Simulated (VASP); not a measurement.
# Tl2Zn in VASP: further runs

The runs below take Tl2Zn through single point, with PBE.

Program: VASP 6.6.1. These are calculated values, not measurements. Logs are shortened: lines on timing, memory, paths and dates and some standing lists are left out, and cuts for length are marked.

## 1. The cell of the first run

It takes space group I4mm (No. 107, tetragonal). Conventional cell: a = 5.056 Å, b = 5.056 Å, c = 6.760 Å, α = 90.00°, β = 90.00°, γ = 90.00°. Within 4.0 Å of Zn (site symmetry 4mm) lie 8 Tl at 3.02 to 3.06 Å. Tl (site symmetry 2mm) has 4 Zn at 3.02 to 3.06 Å and 6 Tl at 3.38 to 3.57 Å within 4.0 Å.

The cell was generated, and may not be a known phase.

## 2. Single point, PBE

Input file INCAR:

```
SYSTEM = Tl2Zn
  PREC = Accurate
  ENCUT = 500
  EDIFF = 1E-6
  ISMEAR = 0
  SIGMA = 0.2
  LREAL = .FALSE.
  LASPH = .TRUE.
  NELM = 120
  ALGO = Normal
  ISIF = 2
  LWAVE = .FALSE.
  LCHARG = .TRUE.
  GGA = PE
  LELF = .TRUE.
  LVHAR = .TRUE.
  NBANDS = 26
  GGA_COMPAT = .FALSE.
```

Input file KPOINTS:

```
regular mesh
0
G
  5 5 5
  0 0 0
```

Input file POSCAR:

```
Tl2Zn
1.0
   -2.5278032916      2.5278032916      3.3799142294
    2.5278032916     -2.5278032916      3.3799142294
    2.5278032916      2.5278032916     -3.3799142294
Zn Tl
1 2
Direct
    0.2273673756      0.2273673756      0.0000000000
    0.9816206522      0.4816206522      0.5000000000
    0.4816206522      0.9816206522      0.5000000000
```

Potentials or basis: VASP PAW PBE potentials, release 64 (Zn, Tl_d).

Command:

```bash
$ cat potpaw_PBE.64/Zn/POTCAR potpaw_PBE.64/Tl_d/POTCAR > POTCAR
$ mpirun -np 1 vasp_std > vasp.out
```

OUTCAR:

```text
SYSTEM = Tl2Zn
   PREC = Accurate
   ENCUT = 500
   EDIFF = 1E-6
   ISMEAR = 0
   LREAL = .FALSE.
   LASPH = .TRUE.
   NELM = 120
   ISIF = 2
   GGA = PE

 ion  position               nearest neighbor table
   1  0.227  0.227  0.000-   2 3.02   3 3.02   2 3.02   3 3.02   2 3.06   3 3.06   2 3.06   3 3.06

   2  0.982  0.482  0.500-   1 3.02   1 3.02   1 3.06   1 3.06   3 3.38   3 3.38   3 3.57   3 3.57
                             3 3.57   3 3.57
   3  0.482  0.982  0.500-   1 3.02   1 3.02   1 3.06   1 3.06   2 3.38   2 3.38   2 3.57   2 3.57
                             2 3.57   2 3.57

  LATTYP: Found a body centered tetragonal cell.
 ALAT       =     5.0556065832
 C/A-ratio  =     1.3370954301

  Lattice vectors:

 A1 = (  -2.5278032916,   2.5278032916,   3.3799142294)
 A2 = (   2.5278032916,  -2.5278032916,   3.3799142294)
 A3 = (   2.5278032916,   2.5278032916,  -3.3799142294)

Analysis of symmetry for initial positions (statically):
=====================================================================
 Subroutine PRICEL returns:
 Original cell was already a primitive cell.

 Routine SETGRP: Setting up the symmetry group for a
 body centered tetragonal supercell.

 Subroutine GETGRP returns: Found  8 space group operations
 (whereof  8 operations were pure point group operations)
 out of a pool of 16 trial point group operations.

The static configuration has the point symmetry C_4v.

Analysis of symmetry for dynamics (positions and initial velocities):
=====================================================================
 Subroutine PRICEL returns:
 Original cell was already a primitive cell.

 Routine SETGRP: Setting up the symmetry group for a
 body centered tetragonal supercell.

 Subroutine GETGRP returns: Found  8 space group operations
 (whereof  8 operations were pure point group operations)
 out of a pool of 16 trial point group operations.

The dynamic configuration has the point symmetry C_4v.

 Subroutine INISYM returns: Found  8 space group operations
 (whereof  8 operations are pure point group operations),
 and found     1 'primitive' translations

----------------------------------------------------------------------------------------

                                     Primitive cell

  volume of cell :      86.3878

[... 79 lines left out ...]
   LSORBIT =      F    spin-orbit coupling
   LASPH  =      T    aspherical Exc in radial PAW
   ENCUT  =  500.0 eV  36.75 Ry    6.06 a.u.   8.97  8.97  8.97*2*pi/ulx,y,z
   NELM   =    120;   NELMIN=  2; NELMDL= -5     # of ELM steps
   EDIFF  = 0.1E-05   stopping-criterion for ELM
   LREAL  =      F    real-space projection
   EDIFFG = 0.1E-04   stopping-criterion for IOM
   NSW    =      0    number of steps for IOM
   IBRION =     -1    ionic relax: 0-MD 1-quasi-New 2-CG
   NFREE  =      0    steps in history (QN), initial steepest desc. (CG)
   ISIF   =      2    stress and relaxation
   ISYM   =      2    0-nonsym 1-usesym 2-fastsym
   POTIM  = 0.5000    time-step for ionic-motion
   TEBEG  =    0.0;   TEEND  =   0.0 temperature during run
   PSTRESS=    0.0 pullay stress
   NELECT =      38.0000    total number of electrons
   NUPDOWN=      -1.0000    fix difference up-down
   EMIN   =  10.00;   EMAX   =-10.00  energy-range for DOS
   EFERMI =   0.00;   METHOD = LEGACY
   ISMEAR =     0;   SIGMA  =   0.20  broadening in eV -4-tet -1-fermi 0-gaus
   EFERMI_NEDOS =   21; number of points for ismear=-14 and -15
   IALGO  =     38    algorithm
   IMIX   =      4    mixing-type and parameters
     AMIX     =   0.40;   BMIX     =  1.00
     AMIX_MAG =   1.60;   BMIX_MAG =  1.00
  volume/ion in A,a.u.               =      28.80       194.32
  Fermi-wavevector in a.u.,A,eV,Ry     =   1.245046  2.352795 21.090918  1.550139
  Thomas-Fermi vector in A             =   2.379285
   LORBIT       =      0    0 simple, 1 ext, 2 COOP (PROOUT), +10 PAW based schemes
   GGA     = PE    functional components
   LHFCALC =     F    Hartree Fock is set to
   AEXX    =    0.0000 exact exchange contribution
   IVDW    =     0    specifies the selected vdW correction
   LEPSILON=     F    determine dielectric tensor
   LRPA    =     F    only Hartree local field effects (RPA)
 non-spin polarized calculation
 Gauss-broadening in eV      SIGMA  =   0.20
  energy-cutoff  :      500.00
  volume of cell :       86.39
 maximum number of plane-waves:      2210
   NGX = 17   NGY = 17   NGZ = 17

 number of electron      38.0000012 magnetization

 Free energy of the ion-electron system (eV)
  ---------------------------------------------------
  ext. energy  EPLUGINS =         0.00000000
  ---------------------------------------------------
  free energy    TOTEN  =        -5.08901486 eV

  energy without entropy =       -5.03485703  energy(sigma->0) =       -5.06193595

 E-fermi :   4.1381     XC(G=0):  -9.4895

 val. band max:        4.1343720179   @ k =   0.4000   0.2000  -0.0000
 cond. band min:       4.2873756425   @ k =  -0.2000   0.2000   0.0000
 fundamental gap:      0.1530036245
 Fermi energy:         4.1380635593

 k-point     1 :       0.0000    0.0000    0.0000
  band No.  band energies     occupation
      1      -7.5427      2.00000
      2      -7.4467      2.00000
      3      -7.3678      2.00000
      4      -7.3678      2.00000
      5      -7.3114      2.00000
      6      -7.0321      2.00000
[... 511 lines left out ...]
     25      12.4889      0.00000
     26      13.4493      0.00000

------------------------ aborting loop because EDIFF is reached ----------------------------------------

  FORCE on cell =-STRESS in cart. coord.  units (eV):
  Direction    XX          YY          ZZ          XY          YZ          ZX
  --------------------------------------------------------------------------------------
  -------------------------------------------------------------------------------------
  Total       -0.0000886     -0.0000886      0.0768411      0.0000000      0.0000000      0.0000000
  in kB       -0.0016435     -0.0016435      1.4251213      0.0000000      0.0000000      0.0000000
  external PRESSURE =       0.4739448 kB  Pullay stress =       0.0000000 kB

 VOLUME and BASIS-vectors are now :
 -----------------------------------------------------------------------------
  energy-cutoff  :      500.00
  volume of cell :       86.39
      direct lattice vectors                 reciprocal lattice vectors
    -2.527803292  2.527803292  3.379914229     0.000000000  0.197800201  0.147932748
     2.527803292 -2.527803292  3.379914229     0.197800201  0.000000000  0.147932748
     2.527803292  2.527803292 -3.379914229     0.197800201  0.197800201  0.000000000

 POSITION                                       TOTAL-FORCE (eV/Angst)
 -----------------------------------------------------------------------------------
      0.00000      0.00000      1.53696         0.000000      0.000000      0.042665
      0.00000      2.52780      3.25567        -0.000000     -0.000000     -0.021332
      2.52780      0.00000      3.25567         0.000000      0.000000     -0.021332
 -----------------------------------------------------------------------------------
    total drift:                                0.000004      0.000004      0.001139

  FREE ENERGIE OF THE ION-ELECTRON SYSTEM (eV)
  ---------------------------------------------------
  free  energy   TOTEN  =        -5.0890148648 eV

  energy  without entropy=       -5.0348570310  energy(sigma->0) =       -5.06193595
```

It took 27 s on 1 thread of Intel Xeon Platinum 8375C at 2.90GHz (Ice Lake), shared host; peak memory 0.22 GiB.

Results:

```
Free energy            : -5.0890 eV
Pressure               : 0.0 GPa
Largest force          : 0.043 eV/Å
Band gap on the k mesh : zero (bands 19 and 20 overlap by 2.74 eV)
```

Forces in eV/Å, atoms in the order of the input:
```
Zn   0.000  0.000  0.043
Tl   0.000  0.000 -0.021
Tl   0.000  0.000 -0.021
```

Stress tensor (GPa, compression positive):
```
0.00 0.00 0.00
0.00 0.00 0.00
0.00 0.00 0.14
```

Levels at points of the mesh, in eV from the Fermi level:
```tsv
k point	band 15	band 16	band 17	band 18	band 19	band 20	band 21	band 22	band 23	band 24
(0.00, 0.00, 0.00)	-6.93	-6.92	-2.58	1.14	1.39	1.59	1.59	2.59	2.59	3.11
```

Caveat: spin-orbit coupling is left out, which moves the levels of the heavy elements.

## 3. Single point, PBE

This run uses another cell than the first one, of 29.14 Å³/atom.

Input file INCAR:

```
PREC     = Accurate       # precision mode
ENCUT    = 500            # plane-wave cutoff, eV
EDIFF    = 1E-6           # SCF threshold, eV
ISMEAR   = 0              # smearing method
SIGMA    = 0.2            # smearing width, eV
LREAL    = F              # projectors in reciprocal space
LASPH    = T              # aspherical terms in the spheres
NELM     = 120            # most SCF steps
ALGO     = Normal         # electronic algorithm
ISIF     = 2              # what is computed and relaxed
LWAVE    = F              # write WAVECAR
LCHARG   = T              # write CHGCAR
GGA      = PE             # functional
LELF     = T              # ELF
LVHAR    = T            
NBANDS   = 26             # bands
GGA_COMPAT= F
```

Input file KPOINTS:

```
regular mesh
0
Gamma
  5 5 5
```

Input file POSCAR:

```
Tl2Zn
1.0
   -2.5636079322      2.5636079322      3.3256043297
    2.5636079322     -2.5636079322      3.3256043297
    2.5636079322      2.5636079322     -3.3256043297
Zn Tl
1 2
Direct
    0.5000000000      0.5000000000      0.0000000000
    0.7500000000      0.2500000000      0.5000000000
    0.2500000000      0.7500000000      0.5000000000
```

Potentials or basis: VASP PAW PBE potentials, release 64 (Zn, Tl_d).

Command:

```bash
$ cat potpaw_PBE.64/Zn/POTCAR potpaw_PBE.64/Tl_d/POTCAR > POTCAR
$ mpirun -np 1 vasp_std > vasp.out
```

Wall time 27 s (1 thread of Intel Xeon Platinum 8375C at 2.90GHz (Ice Lake), shared host); peak memory 0.21 GiB.

It converged, with:

| Quantity | Value |
| --- | --- |
| Free energy | -5.0824 eV |
| Pressure | -0.2 GPa |
| Band gap on the k mesh | zero (bands 19 and 20 overlap by 2.68 eV) |

Stress tensor (GPa, compression positive):
```
-0.58  0.00  0.00
 0.00 -0.58  0.00
 0.00  0.00  0.64
```

Levels at points of the mesh, in eV from the Fermi level:
| k point | band 16 | band 17 | band 18 | band 19 | band 20 | band 21 | band 22 | band 23 |
| --- | --- | --- | --- | --- | --- | --- | --- | --- |
| (0.00, 0.00, 0.00) | -6.90 | -2.59 | 0.99 | 1.29 | 1.68 | 1.68 | 2.46 | 2.46 |

Caveat: spin-orbit coupling is left out, which moves the levels of the heavy elements.

## 4. Single point, PBE

This run uses another cell than the first one, of 32.25 Å³/atom.

Input file INCAR:

```
  PREC = Accurate
  ENCUT = 500
  EDIFF = 1E-6
  ISMEAR = 0
  SIGMA = 0.2
  LREAL = F
  LASPH = T
  NELM = 120
  ALGO = Normal
  ISIF = 2
  LWAVE = F
  LCHARG = F
  GGA = PE
  NBANDS = 26
  GGA_COMPAT = F
```

Input file KPOINTS:

```
Automatic mesh
0
Gamma
  5 5 5
```

Input file POSCAR:

```
Tl2Zn
1.0
   -2.7435466957      2.7435466957      3.2137044167
    2.7435466957     -2.7435466957      3.2137044167
    2.7435466957      2.7435466957     -3.2137044167
Zn Tl
1 2
Direct
    0.5000000000      0.5000000000      0.0000000000
    0.5000000000      0.0000000000      0.5000000000
    0.0000000000      0.5000000000      0.5000000000
```

Command:

```bash
$ cat potpaw_PBE.64/Zn/POTCAR potpaw_PBE.64/Tl_d/POTCAR > POTCAR
$ mpirun -np 1 vasp_std > vasp.out
```

Wall time 32 s (1 thread of Intel Xeon Platinum 8375C at 2.90GHz (Ice Lake), shared host); peak memory 0.25 GiB.

Results (log left out):

| Quantity | Value |
| --- | --- |
| Free energy | -4.6024 eV |
| Pressure | 0.2 GPa |
| Band gap on the k mesh | zero (bands 19 and 20 overlap by 2.35 eV) |

Stress tensor (GPa, compression positive):
```
 0.40  0.00  0.00
 0.00  0.40  0.00
 0.00  0.00 -0.25
```

Levels at points of the mesh, in eV from the Fermi level:
```
           k point  band 17  band 18  band 19  band 20  band 21  band 22
(0.00, 0.00, 0.00)    -2.86    -0.02    -0.02     0.34     0.96     2.99
```

Caveat: spin-orbit coupling is left out, which moves the levels of the heavy elements.

## 5. Summary

```csv
cell,gap on the mesh (eV),pressure (GPa)
"a = 4.920 Å, angles 118.2, 118.2, 93.2°, 3 atoms, atomic positions A",none,0.0
"a = 4.920 Å, angles 117.2, 117.2, 94.9°, 3 atoms, atomic positions B",none,-0.2
"a = 5.038 Å, angles 114.0, 114.0, 100.7°, 3 atoms, atomic positions C",none,0.2
```

Alike in all rows: task single point; level PBE; potentials or basis VASP PAW PBE potentials, release 64 (Zn, Tl_d); no spin polarisation; k mesh 5 × 5 × 5; cutoff (eV) 500; smearing gaussian 0.2 eV.

Caveats: spin-orbit coupling is left out, which moves the levels of the heavy elements.

Total energies depend on the potentials used, so only differences within one code and one set of settings carry meaning.

The gap in the log of VASP goes by the Fermi energy; the results here count the filled bands.